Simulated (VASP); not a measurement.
# SnTeS in VASP: further runs

SnTeS is run at these levels: PBE, r2SCAN; tasks: single point.

All numbers are computed with VASP 6.6.1; they aren't measurements. Logs are shortened: lines on timing, memory, paths and dates and some standing lists are left out, and cuts for length are marked.

### 1 The cell of the first run

The cell holds a slab with vacuum, 3 atoms: a = 3.657 Å, b = 3.657 Å, c = 31.912 Å, α = 90.00°, β = 90.00°, γ = 120.00°.

### 2 Single point, PBE

The input, INCAR:

```
PREC = Accurate ; ENCUT = 520
EDIFF = 1E-6 ; ISMEAR = -1
SIGMA = 0.02 ; LREAL = False
LASPH = True ; NELM = 60
ALGO = Normal ; ISIF = 2
LWAVE = False ; LCHARG = True
LDIPOL = True ; IDIPOL = 3
DIPOL = 0.5 0.5 0.282 ; GGA = PE
LELF = True ; LVHAR = True
LVACPOTAV = True ; NBANDS = 20
```

The input, KPOINTS:

```
regular mesh
0
Gamma
  6 6 1
```

The input, POSCAR:

```
SnTeS
1.0
    3.6571933888      0.0000000000      0.0000000000
   -1.8285966944      3.1672223813      0.0000000000
    0.0000000000      0.0000000000     31.9115321467
Sn S Te
1 1 1
Direct
    0.3333333333      0.6666666667      0.2908480568
    0.6666666667      0.3333333333      0.3383760047
    0.6666666667      0.3333333333      0.2168650538
```

Potentials or basis: VASP PAW PBE potentials, release 64 (Sn_d, S, Te).

Run with:

```bash
cat potpaw_PBE.64/Sn_d/POTCAR potpaw_PBE.64/S/POTCAR potpaw_PBE.64/Te/POTCAR > POTCAR
mpirun -np 1 vasp_std > vasp.out
```

OUTCAR:

```text
PREC = Accurate
   ENCUT = 520
   EDIFF = 1E-6
   ISMEAR = -1
   LREAL = False
   LASPH = True
   NELM = 60
   ISIF = 2
   GGA = PE

 ion  position               nearest neighbor table
   1  0.333  0.667  0.291-   2 2.60   2 2.60   2 2.60   3 3.17   3 3.17   3 3.17
   2  0.667  0.333  0.338-   1 2.60   1 2.60   1 2.60
   3  0.667  0.333  0.217-   1 3.17   1 3.17   1 3.17

  LATTYP: Found a hexagonal cell.
 ALAT       =     3.6571933888
 C/A-ratio  =     8.7256890063

  Lattice vectors:

 A1 = (   3.6571933888,   0.0000000000,   0.0000000000)
 A2 = (  -1.8285966944,   3.1672223813,   0.0000000000)
 A3 = (   0.0000000000,   0.0000000000,  31.9115321467)

Analysis of symmetry for initial positions (statically):
=====================================================================
 Subroutine PRICEL returns:
 Original cell was already a primitive cell.

 Routine SETGRP: Setting up the symmetry group for a
 hexagonal supercell.

 Subroutine GETGRP returns: Found  6 space group operations
 (whereof  6 operations were pure point group operations)
 out of a pool of 24 trial point group operations.

The static configuration has the point symmetry C_3v.

Analysis of symmetry for dynamics (positions and initial velocities):
=====================================================================
 Subroutine PRICEL returns:
 Original cell was already a primitive cell.

 Routine SETGRP: Setting up the symmetry group for a
 hexagonal supercell.

 Subroutine GETGRP returns: Found  6 space group operations
 (whereof  6 operations were pure point group operations)
 out of a pool of 24 trial point group operations.

The dynamic configuration has the point symmetry C_3v.

 Subroutine INISYM returns: Found  6 space group operations
 (whereof  6 operations are pure point group operations),
 and found     1 'primitive' translations

----------------------------------------------------------------------------------------

                                     Primitive cell

  volume of cell :     369.6359

  direct lattice vectors                    reciprocal lattice vectors
     3.657193389  0.000000000  0.000000000     0.273433722  0.157867033  0.000000000
    -1.828596694  3.167222381  0.000000000     0.000000000  0.315734066  0.000000000
     0.000000000  0.000000000 31.911532147     0.000000000  0.000000000  0.031336634

  length of vectors
     3.657193389  3.657193389 31.911532147     0.315734066  0.315734066  0.031336634

  position of ions in fractional coordinates (direct lattice)
     0.333333333  0.666666667  0.290848057
     0.666666667  0.333333333  0.338376005
     0.666666667  0.333333333  0.216865054

  ion indices of the primitive-cell ions
   primitive index   ion index
                 1           1
                 2           2
                 3           3

----------------------------------------------------------------------------------------

 KPOINTS: regular mesh

Automatic generation of k-mesh.
 Grid dimensions read from file:
 generate k-points for:    6    6    1

 Generating k-lattice:

  Cartesian coordinates                     Fractional coordinates (reciprocal lattice)
     0.045572287  0.026311172  0.000000000     0.166666667  0.000000000  0.000000000
     0.000000000  0.052622344  0.000000000     0.000000000  0.166666667  0.000000000
     0.000000000  0.000000000  0.031336634     0.000000000  0.000000000  1.000000000

  Length of vectors
     0.052622344  0.052622344  0.031336634

  Shift w.r.t. Gamma in fractional coordinates (k-lattice)
     0.000000000  0.000000000  0.000000000

 Subroutine IBZKPT returns following result:
 ===========================================

 Found      7 irreducible k-points:

 Following reciprocal coordinates:
            Coordinates               Weight
  0.000000  0.000000  0.000000      1.000000
  0.166667  0.000000  0.000000      6.000000
  0.333333  0.000000  0.000000      6.000000
  0.500000  0.000000  0.000000      3.000000
  0.166667  0.166667  0.000000      6.000000
  0.333333  0.166667  0.000000     12.000000
  0.333333  0.333333  0.000000      2.000000
   k-points           NKPTS =      7   k-points in BZ     NKDIM =      7   number of bands    NBANDS=     20
   number of dos      NEDOS =    301   number of ions     NIONS =      3
   total plane-waves  NPLWV = 188160
   dimension x,y,z NGX =    28 NGY =   28 NGZ =  240
   dimension x,y,z NGXF=    56 NGYF=   56 NGZF=  480
   ions per type =               1   1   1
   NGX,Y,Z   is equivalent  to a cutoff of  12.73, 12.73, 12.50 a.u.
   NGXF,Y,Z  is equivalent  to a cutoff of  25.46, 25.46, 25.01 a.u.
 SYSTEM =  unknown system
   PREC   = accura    normal or accurate (medium, high low for compatibility)
   ISTART =      0    job   : 0-new  1-cont  2-samecut
   ICHARG =      2    charge: 1-file 2-atom 10-const
   ISPIN  =      1    spin polarized calculation?
   LNONCOLLINEAR =      F non collinear calculations
   LSORBIT =      F    spin-orbit coupling
   LASPH  =      T    aspherical Exc in radial PAW
   ENCUT  =  520.0 eV  38.22 Ry    6.18 a.u.   6.80  6.80 59.33*2*pi/ulx,y,z
   NELM   =     60;   NELMIN=  2; NELMDL= -5     # of ELM steps
   EDIFF  = 0.1E-05   stopping-criterion for ELM
   LREAL  =      F    real-space projection
   EDIFFG = 0.1E-04   stopping-criterion for IOM
   NSW    =      0    number of steps for IOM
   IBRION =     -1    ionic relax: 0-MD 1-quasi-New 2-CG
   NFREE  =      0    steps in history (QN), initial steepest desc. (CG)
   ISIF   =      2    stress and relaxation
   ISYM   =      2    0-nonsym 1-usesym 2-fastsym
   POTIM  = 0.5000    time-step for ionic-motion
   TEBEG  =    0.0;   TEEND  =   0.0 temperature during run
   PSTRESS=    0.0 pullay stress
   NELECT =      26.0000    total number of electrons
   NUPDOWN=      -1.0000    fix difference up-down
   EMIN   =  10.00;   EMAX   =-10.00  energy-range for DOS
   EFERMI =   0.00;   METHOD = LEGACY
   ISMEAR =    -1;   SIGMA  =   0.02  broadening in eV -4-tet -1-fermi 0-gaus
   EFERMI_NEDOS =   21; number of points for ismear=-14 and -15
   IALGO  =     38    algorithm
   IMIX   =      4    mixing-type and parameters
     AMIX     =   0.40;   BMIX     =  1.00
     AMIX_MAG =   1.60;   BMIX_MAG =  1.00
  volume/ion in A,a.u.               =     123.21       831.48
  Fermi-wavevector in a.u.,A,eV,Ry     =   0.675784  1.277047  6.213563  0.456684
  Thomas-Fermi vector in A             =   1.752903
   LORBIT       =      0    0 simple, 1 ext, 2 COOP (PROOUT), +10 PAW based schemes
   GGA     = PE    functional components
   LHFCALC =     F    Hartree Fock is set to
   AEXX    =    0.0000 exact exchange contribution
   IVDW    =     0    specifies the selected vdW correction
   LEPSILON=     F    determine dielectric tensor
   LRPA    =     F    only Hartree local field effects (RPA)
 non-spin polarized calculation
  energy-cutoff  :      520.00
  volume of cell :      369.64
 maximum number of plane-waves:      9993
 NGX is ok and might be reduce to    28
   NGX = 13   NGY = 13   NGZ =119

 dipolmoment           0.000000      0.000000     -0.033807 electrons x Angstroem

 number of electron      25.9999996 magnetization

 dipolmoment           0.000000      0.000000      0.036864 electrons x Angstroem

 Free energy of the ion-electron system (eV)
  ---------------------------------------------------
  ext. energy  EPLUGINS =         0.00000000
  ---------------------------------------------------
  free energy    TOTEN  =       -11.01684580 eV

  energy without entropy =      -11.00965713  energy(sigma->0) =      -11.01325146

 E-fermi :  -2.8823     XC(G=0):  -2.4759

 val. band max:       -2.9222848844   @ k =   0.3333   0.1667   0.0000
 cond. band min:      -2.8805651151   @ k =   0.5000   0.0000   0.0000
 fundamental gap:      0.0417197693
 Fermi energy:        -2.8823376225

 k-point     1 :       0.0000    0.0000    0.0000
  band No.  band energies     occupation
      1     -24.4165      2.00000
      2     -24.4165      2.00000
      3     -24.3517      2.00000
      4     -24.3322      2.00000
      5     -24.3322      2.00000
      6     -16.7225      2.00000
      7     -14.6916      2.00000
      8      -9.7874      2.00000
      9      -5.5417      2.00000
     10      -4.2080      2.00000
     11      -4.2080      2.00000
     12      -2.4603      0.00000
     13      -1.3425      0.00000
     14      -1.3425      0.00000
     15       0.5945      0.00000
     16       1.6533      0.00000
     17       1.6533      0.00000
     18       2.0023      0.00000
     19       2.3441      0.00000
     20       2.4688      0.00000

 k-point     2 :       0.1667    0.0000    0.0000
  band No.  band energies     occupation
      1     -24.4232      2.00000
      2     -24.3990      2.00000
      3     -24.3469      2.00000
      4     -24.3391      2.00000
      5     -24.3344      2.00000
      6     -16.4412      2.00000
      7     -14.3878      2.00000
      8      -9.6448      2.00000
      9      -5.7528      2.00000
     10      -5.2165      2.00000
     11      -4.5512      2.00000
     12      -3.4435      2.00000
     13      -1.8527      0.00000
     14      -1.8305      0.00000
     15       0.3506      0.00000
     16       1.4464      0.00000
     17       1.9350      0.00000
     18       2.3681      0.00000
     19       2.6885      0.00000
     20       2.8356      0.00000

 k-point     3 :       0.3333    0.0000    0.0000
  band No.  band energies     occupation
      1     -24.4403      2.00000
      2     -24.3705      2.00000
      3     -24.3656      2.00000
      4     -24.3369      2.00000
      5     -24.3157      2.00000
      6     -15.7473      2.00000
      7     -13.6123      2.00000
      8      -9.7704      2.00000
      9      -7.0301      2.00000
     10      -6.1340      2.00000
     11      -5.1300      2.00000
     12      -4.4670      2.00000
     13      -2.6768      0.00007
     14      -2.5869      0.00000
     15      -0.6932      0.00000
     16       1.4423      0.00000
     17       1.8672      0.00000
     18       2.5343      0.00000
     19       3.3267      0.00000
     20       3.8289      0.00000

 k-point     4 :       0.5000    0.0000    0.0000
  band No.  band energies     occupation
      1     -24.4501      2.00000
      2     -24.3817      2.00000
      3     -24.3542      2.00000
      4     -24.3327      2.00000
      5     -24.3033      2.00000
      6     -15.2882      2.00000
      7     -13.0471      2.00000
      8     -10.3435      2.00000
      9      -7.3175      2.00000
     10      -6.9107      2.00000
     11      -5.3821      2.00000
     12      -4.1138      2.00000
     13      -3.5298      2.00000
     14      -2.8806      0.95572
     15      -1.0048      0.00000
     16       0.9826      0.00000
     17       1.7057      0.00000
     18       2.7196      0.00000
     19       3.1985      0.00000
     20       4.7879      0.00000

 k-point     5 :       0.1667    0.1667    0.0000
  band No.  band energies     occupation
      1     -24.4277      2.00000
      2     -24.3823      2.00000
      3     -24.3615      2.00000
      4     -24.3401      2.00000
      5     -24.3209      2.00000
      6     -15.9458      2.00000
      7     -13.8407      2.00000
      8      -9.6003      2.00000
      9      -6.6391      2.00000
     10      -5.5621      2.00000
     11      -5.3730      2.00000
     12      -4.5233      2.00000
     13      -3.2462      2.00000
     14      -1.9178      0.00000
     15       0.1395      0.00000
     16       1.0094      0.00000
     17       2.1219      0.00000
     18       2.8749      0.00000
     19       3.5266      0.00000
     20       3.5740      0.00000

 k-point     6 :       0.3333    0.1667    0.0000
  band No.  band energies     occupation
      1     -24.4339      2.00000
      2     -24.3752      2.00000
      3     -24.3649      2.00000
      4     -24.3427      2.00000
      5     -24.3058      2.00000
      6     -15.3097      2.00000
      7     -13.0855      2.00000
      8     -10.0735      2.00000
      9      -6.9909      2.00000
     10      -6.7788      2.00000
     11      -6.1955      2.00000
     12      -4.4288      2.00000
     13      -3.9104      2.00000
     14      -2.9223      1.76104
     15      -0.6243      0.00000
     16       1.3342      0.00000
     17       1.8463      0.00000
     18       3.5268      0.00000
     19       4.1266      0.00000
     20       4.7667      0.00000

 k-point     7 :       0.3333    0.3333    0.0000
  band No.  band energies     occupation
      1     -24.4190      2.00000
      2     -24.3771      2.00000
      3     -24.3605      2.00000
      4     -24.3573      2.00000
      5     -24.3055      2.00000
      6     -15.0678      2.00000
      7     -12.7738      2.00000
      8     -10.1146      2.00000
      9      -7.5239      2.00000
     10      -6.6299      2.00000
     11      -6.3076      2.00000
     12      -5.6553      2.00000
     13      -3.6409      2.00000
     14      -3.1100      1.99998
     15      -1.3852      0.00000
     16       2.0175      0.00000
     17       2.1167      0.00000
     18       4.0256      0.00000
     19       5.0471      0.00000
     20       5.4049      0.00000

------------------------ aborting loop because EDIFF is reached ----------------------------------------

  FORCE on cell =-STRESS in cart. coord.  units (eV):
  Direction    XX          YY          ZZ          XY          YZ          ZX
  --------------------------------------------------------------------------------------
  -------------------------------------------------------------------------------------
  Total        0.1420748      0.1420748      1.4209723      0.0000000      0.0000000      0.0000000
  in kB        0.6158196      0.6158196      6.1591680      0.0000000      0.0000000      0.0000000
  external PRESSURE =       2.4636024 kB  Pullay stress =       0.0000000 kB

 VOLUME and BASIS-vectors are now :
 -----------------------------------------------------------------------------
  energy-cutoff  :      520.00
  volume of cell :      369.64
      direct lattice vectors                 reciprocal lattice vectors
     3.657193389  0.000000000  0.000000000     0.273433722  0.157867033  0.000000000
    -1.828596694  3.167222381  0.000000000     0.000000000  0.315734066  0.000000000
     0.000000000  0.000000000 31.911532147     0.000000000  0.000000000  0.031336634

 POSITION                                       TOTAL-FORCE (eV/Angst)
 -----------------------------------------------------------------------------------
     -0.00000      2.11148      9.28141        -0.000000      0.000000      0.088607
      1.82860      1.05574     10.79810         0.000000     -0.000000      0.317346
      1.82860      1.05574      6.92050         0.000000     -0.000000     -0.405953
 -----------------------------------------------------------------------------------
    total drift:                               -0.000001      0.000000      0.000105

  FREE ENERGIE OF THE ION-ELECTRON SYSTEM (eV)
  ---------------------------------------------------
  free  energy   TOTEN  =       -11.0168457974 eV

  energy  without entropy=      -11.0096571257  energy(sigma->0) =      -11.01325146

 vacuum level on the upper side and lower side of the slab         2.768         2.192
```

Run time: 48 s. Hardware: 1 thread of AMD EPYC 9R45 (Zen 5), shared host; peak memory 0.45 GiB.

What came out:

* Free energy: -11.0168 eV
* Largest force: 0.406 eV/Å
* Band gap on the k mesh: zero (band 13 reaches -1.34 eV, above the bottom of band 14 at -3.11 eV)

Forces in eV/Å, atoms in the order of the input:
```
Sn   0.000  0.000  0.089
S    0.000  0.000  0.317
Te   0.000  0.000 -0.406
```

Caveat: spin-orbit coupling is left out, which moves the levels of the heavy elements.

(Part 1 of 2 ends here.)
